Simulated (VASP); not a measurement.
# CuI in VASP: further runs, part 2 of 2

VASP 6.6.1. Earlier steps stand in the parts before.

### Step 4. Single point, PBE

This run uses another cell than the first one, of 27.31 Å³/atom.

The input, INCAR:

```
SYSTEM = CuI
ALGO = Normal
EDIFF = 1E-6
ENCUT = 600
GGA = PE
GGA_COMPAT = .False.
ISIF = 2
ISMEAR = -1
LASPH = .True.
LCHARG = .True.
LELF = .True.
LREAL = .False.
LVHAR = .True.
LWAVE = .False.
NBANDS = 16
NELM = 120
PREC = Accurate
SIGMA = 0.05
```

The input, KPOINTS:

```
k-points
0
Gamma
  6 6 6
  0 0 0
```

The input, POSCAR:

```
CuI
1.0
    0.0000000000      3.0011850000      3.0315000000
    3.0011850000      0.0000000000      3.0315000000
    3.0011850000      3.0011850000      0.0000000000
Cu I
1 1
Direct
    0.2500000000      0.2500000000      0.2500000000
    0.0000000000      0.0000000000      0.0000000000
```

Command:

```console
cat potpaw_PBE.64/Cu/POTCAR potpaw_PBE.64/I/POTCAR > POTCAR
mpirun -np 1 vasp_std > vasp.out
```

Run time: 45 s. Hardware: 1 thread of Intel Xeon Platinum 8375C at 2.90GHz (Ice Lake), shared host; peak memory 0.21 GiB.

The run converged. Its results:

| Property | Result |
| --- | --- |
| Free energy | -5.5538 eV |
| Pressure | 1.2 GPa |
| Band gap on the k mesh | 1.19 eV |

Stress tensor (GPa, compression positive):
```
1.23 0.00 0.00
0.00 1.23 0.00
0.00 0.00 1.06
```

Levels at points of the mesh, in eV from the valence-band top:
```tsv
k point	band 6	band 7	band 8	band 9	band 10	band 11	band 12	band 13
(0.00, 0.00, 0.00)	-1.94	-0.02	0.00	0.00	1.19	4.83	4.85	4.85
(0.50, 0.00, 0.00)	-1.91	-1.87	-0.75	-0.74	2.17	5.35	5.42	7.43
(0.50, 0.50, 0.00)	-1.89	-1.85	-1.57	-1.57	2.70	2.94	9.27	9.86
(0.50, 0.00, 0.50)	-1.88	-1.85	-1.58	-1.56	2.66	2.87	9.35	9.81
```

Caveat: spin-orbit coupling is left out, which moves the levels of the heavy elements. Expect the measured gap to be larger: semilocal functionals such as PBE lack the derivative discontinuity.

### Step 5. Single point, PBE

This run uses another cell than the first one, of 28.42 Å³/atom.

The input, INCAR:

```
SYSTEM = CuI
  PREC = Accurate
  ENCUT = 600
  EDIFF = 1E-6
  ISMEAR = -1
  SIGMA = 0.05
  LREAL = .False.
  LASPH = .True.
  NELM = 120
  ALGO = Normal
  ISIF = 2
  LWAVE = .False.
  LCHARG = .True.
  GGA = PE
  LELF = .True.
  LVHAR = .True.
  NBANDS = 16
  GGA_COMPAT = .False.
```

The input, KPOINTS:

```
regular mesh
0
Gamma
  6 6 6
  0 0 0
```

The input, POSCAR:

```
CuI
1.0
    0.0000000000      3.0618150000      3.0315000000
    3.0618150000      0.0000000000      3.0315000000
    3.0618150000      3.0618150000      0.0000000000
Cu I
1 1
Direct
    0.2500000000      0.2500000000      0.2500000000
    0.0000000000      0.0000000000      0.0000000000
```

Potentials or basis: VASP PAW PBE potentials, release 64 (Cu, I).

Command:

```console
cat potpaw_PBE.64/Cu/POTCAR potpaw_PBE.64/I/POTCAR > POTCAR
mpirun -np 1 vasp_std > vasp.out
```

OUTCAR:

```text
SYSTEM = CuI
   PREC = Accurate
   ENCUT = 600
   EDIFF = 1E-6
   ISMEAR = -1
   LREAL = .False.
   LASPH = .True.
   NELM = 120
   ISIF = 2
   GGA = PE

 ion  position               nearest neighbor table
   1  0.250  0.250  0.250-   2 2.64   2 2.64   2 2.64   2 2.64
   2  0.000  0.000  0.000-   1 2.64   1 2.64   1 2.64   1 2.64

  LATTYP: Found a body centered tetragonal cell.
 ALAT       =     4.3300602985
 C/A-ratio  =     1.4002114479

  Lattice vectors:

 A1 = (   0.0000000000,  -3.0618150000,  -3.0315000000)
 A2 = (   0.0000000000,   3.0618150000,  -3.0315000000)
 A3 = (   3.0618150000,   0.0000000000,   3.0315000000)

Analysis of symmetry for initial positions (statically):
=====================================================================
 Subroutine PRICEL returns:
 Original cell was already a primitive cell.

 Routine SETGRP: Setting up the symmetry group for a
 body centered tetragonal supercell.

 Subroutine GETGRP returns: Found  8 space group operations
 (whereof  8 operations were pure point group operations)
 out of a pool of 16 trial point group operations.

[... 161 lines left out ...]

 E-fermi :   4.7962     XC(G=0):  -8.8444

 val. band max:        4.2298721531   @ k =   0.0000   0.0000   0.0000
 cond. band min:       5.3104187990   @ k =   0.0000   0.0000   0.0000
 fundamental gap:      1.0805466459
 Fermi energy:         4.7961564930

 k-point     1 :       0.0000    0.0000    0.0000
  band No.  band energies     occupation
      1      -9.6884      2.00000
      2       0.6650      2.00000
      3       0.6650      2.00000
      4       0.6765      2.00000
      5       2.4453      2.00000
      6       2.4531      2.00000
[... 433 lines left out ...]
      3       0.2667      2.00000
      4       0.5976      2.00000
      5       2.3675      2.00000
      6       2.5047      2.00000
[... 8 lines left out ...]
     15      15.3105      0.00000
     16      16.3134      0.00000

 [... further k-points ...]

------------------------ aborting loop because EDIFF is reached ----------------------------------------

  FORCE on cell =-STRESS in cart. coord.  units (eV):
  Direction    XX          YY          ZZ          XY          YZ          ZX
  --------------------------------------------------------------------------------------
  -------------------------------------------------------------------------------------
  Total       -0.1725297     -0.1725297     -0.1108796      0.0000000      0.0000000      0.0000000
  in kB       -4.8632778     -4.8632778     -3.1254813      0.0000000      0.0000000      0.0000000
  external PRESSURE =      -4.2840123 kB  Pullay stress =       0.0000000 kB

 VOLUME and BASIS-vectors are now :
 -----------------------------------------------------------------------------
  energy-cutoff  :      600.00
  volume of cell :       56.84
      direct lattice vectors                 reciprocal lattice vectors
     0.000000000  3.061815000  3.031500000    -0.163301832  0.163301832  0.164934851
     3.061815000  0.000000000  3.031500000     0.163301832 -0.163301832  0.164934851
     3.061815000  3.061815000  0.000000000     0.163301832  0.163301832 -0.164934851

 POSITION                                       TOTAL-FORCE (eV/Angst)
 -----------------------------------------------------------------------------------
      1.53091      1.53091      1.51575        -0.000000     -0.000000     -0.000000
      0.00000      0.00000      0.00000         0.000000      0.000000      0.000000
 -----------------------------------------------------------------------------------
    total drift:                                0.000000      0.000000     -0.000000

  FREE ENERGIE OF THE ION-ELECTRON SYSTEM (eV)
  ---------------------------------------------------
  free  energy   TOTEN  =        -5.5595463902 eV

  energy  without entropy=       -5.5595460063  energy(sigma->0) =       -5.55954620
```

stdout:

```text
POSCAR found type information on POSCAR CuI
 POSCAR found :  2 types and       2 ions
 scaLAPACK will be used
 LDA part: xc-table for (Slater+PW92), standard interpolation
 POSCAR, INCAR and KPOINTS ok, starting setup
 FFT: planning ... GRIDC
 FFT: planning ... GRID_SOFT
 FFT: planning ... GRID
 WAVECAR not read
 entering main loop
```

Run time: 40 s. Hardware: 1 thread of Intel Xeon Platinum 8375C at 2.90GHz (Ice Lake), shared host; peak memory 0.22 GiB.

What came out:

```yaml
Free_energy: -5.5595 eV
Pressure: -0.4 GPa
Band_gap_on_the_k_mesh: 1.08 eV
```

Stress tensor (GPa, compression positive):
```
-0.49  0.00  0.00
 0.00 -0.49  0.00
 0.00  0.00 -0.31
```

Levels at points of the mesh, in eV from the valence-band top:
| k point | band 5 | band 6 | band 7 | band 8 | band 9 | band 10 | band 11 | band 12 | band 13 | band 14 |
| --- | --- | --- | --- | --- | --- | --- | --- | --- | --- | --- |
| (0.00, 0.00, 0.00) | -1.78 | -1.78 | -0.02 | -0.02 | 0.00 | 1.08 | 4.88 | 4.88 | 4.89 | 8.14 |
| (0.50, 0.00, 0.00) | -1.75 | -1.75 | -1.71 | -0.69 | -0.68 | 2.13 | 5.37 | 5.44 | 7.36 | 9.03 |
| (0.50, 0.50, 0.00) | -1.79 | -1.72 | -1.70 | -1.44 | -1.44 | 2.72 | 2.85 | 9.10 | 9.64 | 9.64 |
| (0.50, 0.00, 0.50) | -1.80 | -1.73 | -1.70 | -1.45 | -1.43 | 2.76 | 2.93 | 9.02 | 9.61 | 9.68 |

Caveat: spin-orbit coupling is left out, which moves the levels of the heavy elements. PBE gaps usually lie below the measured ones, often by a third to a half.

### Step 6. Single point, PBE

This run uses another cell than the first one, of 28.98 Å³/atom.

The input, INCAR:

```
SYSTEM = CuI
ALGO = Normal
EDIFF = 1E-6
ENCUT = 600
GGA = PE
GGA_COMPAT = .False.
ISIF = 2
ISMEAR = -1
LASPH = .True.
LCHARG = .False.
LREAL = .False.
LWAVE = .False.
NBANDS = 16
NELM = 120
PREC = Accurate
SIGMA = 0.05
```

The input, KPOINTS:

```
k-points
0
Gamma
  6 6 6
  0 0 0
```

The input, POSCAR:

```
CuI
1.0
    0.0000000000      3.0921300000      3.0315000000
    3.0921300000      0.0000000000      3.0315000000
    3.0921300000      3.0921300000      0.0000000000
Cu I
1 1
Direct
    0.2500000000      0.2500000000      0.2500000000
    0.0000000000      0.0000000000      0.0000000000
```

Potentials or basis: VASP PAW PBE potentials, release 64 (Cu, I).

Command:

```console
cat potpaw_PBE.64/Cu/POTCAR potpaw_PBE.64/I/POTCAR > POTCAR
mpirun -np 1 vasp_std > vasp.out
```

Run time: 41 s. Hardware: 1 thread of Intel Xeon Platinum 8375C at 2.90GHz (Ice Lake), shared host; peak memory 0.22 GiB.

It converged, with:

```yaml
Free_energy: -5.5538 eV
Pressure: -1.1 GPa
Band_gap_on_the_k_mesh: 1.02 eV
```

Stress tensor (GPa, compression positive):
```
-1.25  0.00  0.00
 0.00 -1.25  0.00
 0.00  0.00 -0.91
```

Levels at points of the mesh, in eV from the valence-band top:
| k point | band 7 | band 8 | band 9 | band 10 | band 11 | band 12 |
| --- | --- | --- | --- | --- | --- | --- |
| (0.00, 0.00, 0.00) | -0.03 | -0.03 | 0.00 | 1.02 | 4.89 | 4.89 |
| (0.50, 0.00, 0.00) | -1.64 | -0.68 | -0.65 | 2.10 | 5.35 | 5.48 |
| (0.50, 0.50, 0.00) | -1.63 | -1.39 | -1.39 | 2.73 | 2.80 | 9.01 |
| (0.50, 0.00, 0.50) | -1.63 | -1.40 | -1.36 | 2.80 | 2.95 | 8.85 |

Caveat: spin-orbit coupling is left out, which moves the levels of the heavy elements.

### Step 7. Overview

| cell | gap on the mesh (eV) | pressure (GPa) |
| --- | --- | --- |
| a = 4.287 Å, angles 60.0°, 2 atoms | 1.14 | 0.3 |
| a = 4.245, b = 4.245, c = 4.201 Å, angles 60.3, 60.3, 59.3°, 2 atoms | 1.24 | 2.1 |
| a = 4.266, b = 4.266, c = 4.244 Å, angles 60.2, 60.2, 59.7°, 2 atoms | 1.19 | 1.2 |
| a = 4.309, b = 4.309, c = 4.330 Å, angles 59.8, 59.8, 60.3°, 2 atoms | 1.08 | -0.4 |
| a = 4.330, b = 4.330, c = 4.373 Å, angles 59.7, 59.7, 60.7°, 2 atoms | 1.02 | -1.1 |

Alike in all rows: task single point; level PBE; potentials or basis VASP PAW PBE potentials, release 64 (Cu, I); no spin polarisation; k mesh 6 × 6 × 6; cutoff (eV) 600; smearing fermi-dirac 0.05 eV.

Caveats: spin-orbit coupling is left out, which moves the levels of the heavy elements.

Total energies depend on the potentials used, so only differences within one code and one set of settings carry meaning.
